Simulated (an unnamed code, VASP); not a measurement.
# One calculation of GaN, two programs

```
Ga N
1.0
     3.21841    0.00000   -0.00001
    -1.60921    2.78722    0.00001
    -0.00002    0.00000    5.24301
Ga N
2 2
Cartesian
  0.0000 1.8581 5.2385
  1.6092 0.9291 2.6170
  0.0000 1.8581 1.9706
  1.6092 0.9291 4.5921
```

Change from the starting cell: all atoms moved at random, sigma 0.15 Å a component; relaxed back.

Alike in both runs: functional PBE; k mesh 12 × 12 × 4; occupations gaussian, width 0.05 eV; no spin polarisation.

The unnamed code relaxed the structure, and its values are those at the end. VASP's run is a single point on that final structure, the one shown.

```csv
,VASP,unnamed code
version,VASP 6.6.1,unnamed code
potentials or method,"VASP PAW PBE potentials, release 64 (Ga_d, N), cutoff 520 eV","scalar-relativistic, plane waves, PAW"
valence electrons in the cell,36,36
```

The unnamed code gave:

```
gap on the k mesh at the Fermi level (eV) : 1.71
least direct gap on the mesh (eV)         : 1.71
pressure (GPa)                            : 0.0
```

Task: What did VASP give for the same quantities?

Result: gap on the k mesh at the Fermi level (eV): 1.72; least direct gap on the mesh (eV): 1.72; pressure (GPa): 0.1.

Time and hardware:

- unnamed code: 266 s of wall time on 1 thread of a virtual AMD Turin (Zen 5), started by `dft run input.yaml --threads 1 --pin off --max-ram 2560MiB --backend cpu --events-out ev --progress --plain --runs-dir out`.

Each run was timed once on a shared host, so it is rough. The unnamed code's time covers its whole relaxation, of 8 steps. The unnamed code was a development build.
